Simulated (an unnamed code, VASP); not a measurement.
## NiO: VASP beside the unnamed code

File INCAR:

```
SYSTEM = NiO
PREC = Accurate ; ENCUT = 520
EDIFF = 1E-7 ; ISMEAR = 0
SIGMA = 0.05 ; LREAL = .FALSE.
LASPH = .TRUE. ; NELM = 150
ALGO = Normal ; ISIF = 2
LWAVE = .FALSE. ; LCHARG = .FALSE.
ISPIN = 2 ; MAGMOM = 2 0
LORBIT = 11 ; LMAXMIX = 4
GGA = PE ; NBANDS = 19
```

The input KPOINTS:

```
Automatic mesh
0
G
  14 14 14
  0 0 0
```

The input POSCAR:

```
NiO
1.0
    0.0000000000      2.0859016414      2.0859016414
    2.0859016414      0.0000000000      2.0859016414
    2.0859016414      2.0859016414      0.0000000000
Ni O
1 1
Direct
    0.0000000000      0.0000000000      0.0000000000
    0.5000000000      0.5000000000      0.5000000000
```

Input for the unnamed code:

```yaml
crystal:
  lattice:
    - [0.0, 2.0859016414, 2.0859016414]
    - [2.0859016414, 0.0, 2.0859016414]
    - [2.0859016414, 2.0859016414, 0.0]
  atoms:
    - { symbol: Ni, position: [0.0, 0.0, 0.0], spin: 2.0 }
    - { symbol: O, position: [0.5, 0.5, 0.5] }
basis:
  ecutwfc: 420
  ecutrho_ratio: 4
kpoints:
  mp_grid: { grid: [14, 14, 14] }
hamiltonian:
  xc: pbe
scf:
  occupations: { method: gaussian, width: 0.05 }
output:
  forces: true
  stress: true
  eigenvalues: true
  populations: true
magnetization:
  spin_polarized: true
```

Alike in both runs: task single point; functional PBE; k mesh 14 × 14 × 14; occupations gaussian, width 0.05 eV; collinear spin.

```csv
,VASP,unnamed code
version,VASP 6.6.1,unnamed code
potentials or method,"VASP PAW PBE potentials, release 64 (Ni, O)","scalar-relativistic, plane waves, PAW"
plane-wave cutoff (eV),520,420
valence electrons in the cell,16,24
```

|  | VASP | unnamed code | unnamed code less VASP |
| --- | --- | --- | --- |
| gap on the k mesh at the Fermi level (eV) | none | none | - |
| pressure (GPa) | 5.2 | 5.6 | +0.37 |
| net moment per atom (μB) | 0.85 | 0.86 | +0.016 |
| size of the moment on the site where the two differ most (μB) | 0.26 | 0.28 | +0.020 |

Site moments also hang on the region over which each program counts them. A gap of «none» marks a metal or a gap that the smearing closes. VASP's potentials hold 16 valence electrons a cell and the unnamed code's 24, so a difference there can come from the potentials and not from the codes.

Cost of the runs:

|  | VASP | unnamed code |
| --- | --- | --- |
| wall time | not given | 9.3 s |
| run on | 1 core | 2 threads |
| processor | virtual AMD Turin | Intel Xeon at 2.5 GHz (Skylake/Cascade Lake) |
| launch command | `mpirun -np 1 vasp_std > vasp.out` | `dft run input.yaml --threads 2 --pin off --max-ram 5120MiB --backend cpu --events-out ev --progress --plain --runs-dir out` |

Each time is that of a single run on a shared host, so it is rough. A run may also have computed things that aren't shown. The unnamed code was a development build.
